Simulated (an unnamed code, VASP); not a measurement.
One calculation of SiTeS, two programs

```xyz
3
Lattice="3.3893 0.0000 0.0000 0.0000 3.3893 0.0000 0.0000 0.0000 5.6488" Properties=species:S:1:pos:R:3 pbc="T T T"
Si    0.0000    0.0000    0.0000
Te    0.0000    0.0000    2.8244
S     1.6946    1.6946    0.0000
```

Alike in both runs: functional PBE; k mesh 4 × 4 × 4; occupations gaussian, width 0.1 eV; no spin polarisation.

The unnamed code relaxed the structure, and its values are those at the end. VASP's run is a single point on that final structure, the one shown.

|  | VASP | unnamed code |
| --- | --- | --- |
| version | VASP 6.6.1 | unnamed code |
| potentials or method | VASP PAW PBE potentials, release 64 (Si, Te, S) | scalar-relativistic, plane waves, PAW |
| plane-wave cutoff (eV) | 520 | 420 |
| valence electrons in the cell | 16 | 26 |

|  | VASP | unnamed code | unnamed code less VASP |
| --- | --- | --- | --- |
| gap on the k mesh at the Fermi level (eV) | none | none | - |
| pressure (GPa) | 0.0 | 0.1 | +0.07 |

A gap of «none» marks a metal or a gap that the smearing closes. With one functional, cell and mesh, what is left measures potentials, basis and numerics. VASP's potentials hold 16 valence electrons a cell and the unnamed code's 26, so a difference there can come from the potentials and not from the codes.

The k mesh is coarse, so the values compare programs but aren't converged. Neither program's run includes spin-orbit coupling.

How long it took:

- unnamed code: 34 s of wall time on 1 thread of an Intel Xeon at 2.5 GHz (Skylake/Cascade Lake), started by `dft run input.yaml --threads 1 --pin off --max-ram 2560MiB --backend cpu --events-out ev --progress --plain --runs-dir out`.

Each run was timed once on a host shared with other jobs, which can slow it. The unnamed code's time covers its whole relaxation, of 8 steps. The unnamed code was a development build.
